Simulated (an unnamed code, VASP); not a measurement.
## Cu in VASP and in the unnamed code

Contents of INCAR:

```
SYSTEM = Cu
ALGO = Normal
EDIFF = 1E-6
ENCUT = 520
GGA = CA
ISIF = 2
ISMEAR = -1
LASPH = .TRUE.
LCHARG = .TRUE.
LELF = .TRUE.
LREAL = .FALSE.
LVHAR = .TRUE.
LWAVE = .FALSE.
NBANDS = 36
NELM = 100
PREC = Accurate
SIGMA = 0.1
```

KPOINTS

```
k-points
0
G
  13 13 1
  0 0 0
```

File POSCAR:

```
Cu
1.0
    2.4876687211      0.0000000000      0.0000000000
    0.0000000000      2.4876687211      0.0000000000
    0.0000000000      0.0000000000     23.0362000000
Cu
5
Direct
    0.0000000000      0.0000000000      0.3493743142
    0.5000000000      0.5000000000      0.4233152411
    0.0000000000      0.0000000000      0.4999999994
    0.5000000000      0.5000000000      0.5766847585
    0.0000000000      0.0000000000      0.6506256868
```

Input for the unnamed code:

```yaml
crystal:
  lattice:
    - [2.4876687211, 0.0, 0.0]
    - [0.0, 2.4876687211, 0.0]
    - [0.0, 0.0, 23.0362]
  atoms:
    - { symbol: Cu, position: [0.0, 0.0, 0.3493743142] }
    - { symbol: Cu, position: [0.5, 0.5, 0.4233152411] }
    - { symbol: Cu, position: [0.0, 0.0, 0.4999999994] }
    - { symbol: Cu, position: [0.5, 0.5, 0.5766847585] }
    - { symbol: Cu, position: [0.0, 0.0, 0.6506256868] }
kpoints:
  mp_grid: { grid: [13, 13, 1] }
scf:
  occupations: { method: fermi_dirac, width: 0.1 }
hamiltonian:
  xc: lda
  pseudopotentials: { kind: paw }
output:
  forces: true
  stress: true
  eigenvalues: true
  core_levels:
    shells: { Cu: ["2p"] }
    counted_from: fermi_level
    add_spin: false
```

Alike in both runs: task single point; functional LDA; k mesh 13 × 13 × 1; occupations fermi-dirac, width 0.1 eV; no spin polarisation.

|  | VASP | unnamed code |
| --- | --- | --- |
| version | VASP 6.6.1 | unnamed code |
| potentials or method | VASP PAW LDA potentials, release 64 (Cu) | PAW with the unnamed code's default frozen-core files, scalar-relativistic |
| plane-wave cutoff (eV) | 520 | 420 |
| valence electrons in the cell | 55 | 95 |

The unnamed code gave:

| Quantity | Value |
| --- | --- |
| rms of the force components (eV/Å) | 0.000 |

Which values does VASP return?

rms of the force components (eV/Å): 0.015.

LDA's correlation is that of Perdew and Zunger in VASP and of Perdew and Wang (1992) in the unnamed code. Atom by atom the forces differ by 0.015 eV/Å (rms over components). VASP's potentials hold 55 valence electrons a cell and the unnamed code's 95, so a difference there can come from the potentials and not from the codes.

Cost of the runs:

- unnamed code: 40 s of wall time on 2 threads of an Intel Xeon Platinum 8488C (Sapphire Rapids), started by `dft run input.yaml --threads 2 --pin off --max-ram 4096MiB --backend cpu --events-out ev --progress --plain --runs-dir out`.

Each run was timed once on a host shared with other jobs, which can slow it. A run may also have computed things that aren't shown. The unnamed code was a development build.
